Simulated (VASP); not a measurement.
A run of VASP 6.6.1 is set up as follows.

INCAR

```
PREC = Accurate
ENCUT = 520
EDIFF = 1E-6
ISMEAR = 0
SIGMA = 0.05
LREAL = F
LASPH = T
NELM = 120
ALGO = Normal
ISIF = 2
LWAVE = F
LCHARG = T
LDIPOL = T
IDIPOL = 3
DIPOL = 0.5 0.5 0.357
GGA = PE
IVDW = 12
LELF = T
LVHAR = T
LVACPOTAV = T
NBANDS = 26
GGA_COMPAT = F
NELMDL = -8
```

KPOINTS

```
Automatic mesh
0
Gamma
  9 9 1
```

The input POSCAR:

```
ZnO
1.0
    3.2718507662      0.0000000000      0.0000000000
   -1.6359253831      2.8335058809      0.0000000000
    0.0000000000      0.0000000000     17.5000000000
Zn O
2 2
Direct
    0.3333333333      0.6666666667      0.2571428571
    0.3333333333      0.6666666667      0.4571428571
    0.6666666667      0.3333333333      0.2571428571
    0.0000000000      1.0000000000      0.4571428571
```

Potentials or basis: VASP PAW PBE potentials, release 64 (Zn, O).

Launch:

```bash
$ cat potpaw_PBE.64/Zn/POTCAR potpaw_PBE.64/O/POTCAR > POTCAR
$ mpirun -np 1 vasp_std > vasp.out
```

(1) What does it give for the largest force?

(2) Predict the dispersion energy per atom.

(3) What does it give for the band gap on the k mesh?

## Answers

(1) 0.093 eV/Å.

(2) -0.118 eV.

(3) 1.25 eV.

The PBE+D3(BJ) single point behind this (4 atoms in its input) took 1.8 min of wall time on one MPI rank of Intel Xeon 8481C. The host was shared with other jobs, which can slow a run.
